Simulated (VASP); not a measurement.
Set up this calculation in VASP 6.6.1, as the native input.

- Task: single point
- Functional: PBE
- Dispersion: D3(BJ)
- Potentials or basis: VASP PAW PBE potentials, release 64 (C)
- Cutoff: 520 eV
- k mesh: 24 × 24 × 1
- Occupations: gaussian, width 0.05 eV
- Spin: no spin polarisation
- Dipole correction: yes
- Further INCAR settings: ALGO = Normal; EDIFF = 1e-07; NBANDS = 21

The structure of C lies in POSCAR:

```
C
1.0
    2.4610000000      0.0000000000      0.0000000000
   -1.2305000000      2.1312885187      0.0000000000
    0.0000000000      0.0000000000     37.2000000035
C
6
Direct
    0.0000000000      0.0000000000      0.2407418820
    0.3333333333      0.6666666667      0.2407317735
    0.0000000000      0.0000000000      0.3319892473
    0.6666666667      0.3333333333      0.3319892473
    0.0000000000      0.0000000000      0.4232366126
    0.3333333333      0.6666666667      0.4232467211
```

The input as run:

INCAR

```
PREC = Accurate
ENCUT = 520
EDIFF = 1E-7
ISMEAR = 0
SIGMA = 0.05
LREAL = False
LASPH = True
NELM = 100
ALGO = Normal
ISIF = 2
LWAVE = False
LCHARG = False
LDIPOL = True
IDIPOL = 3
DIPOL = 0.5 0.5 0.332
GGA = PE
IVDW = 12
NBANDS = 21
```

KPOINTS

```
Automatic mesh
0
Gamma
  24 24 1
```

Potentials or basis: VASP PAW PBE potentials, release 64 (C).

Command:

```bash
$ cat potpaw_PBE.64/C/POTCAR > POTCAR
$ mpirun -np 1 vasp_std > vasp.out
```

It gave:

- Dispersion energy per atom: -0.130 eV

It took 4.5 min on 1 thread of Intel(R) Xeon(R) 6975P-C (Granite Rapids), with other jobs on the host, peak memory 0.4 GiB.
